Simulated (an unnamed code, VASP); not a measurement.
## One calculation of K, two programs

```
CELL_PARAMETERS angstrom
4.10279 0.00000 0.00000
0.00000 4.10279 0.00000
0.00000 0.00000 4.10279
ATOMIC_POSITIONS crystal
K 0.00000 0.00000 0.00000
```

Alike in both runs: task single point; functional LDA; k mesh 13 × 13 × 13; occupations fermi-dirac, width 0.1 eV; no spin polarisation.

```csv
,VASP,unnamed code
version,VASP 6.6.1,unnamed code
potentials or method,"VASP PAW LDA potentials, release 64 (K_sv), cutoff 520 eV","plane waves (420 eV) with PAW, scalar-relativistic"
valence electrons in the cell,9,9
```

|  | VASP | unnamed code | unnamed code less VASP |
| --- | --- | --- | --- |
| pressure (GPa) | 0.0 | 0.0 | +0.01 |

LDA's correlation is that of Perdew and Zunger in VASP and of Perdew and Wang (1992) in the unnamed code.
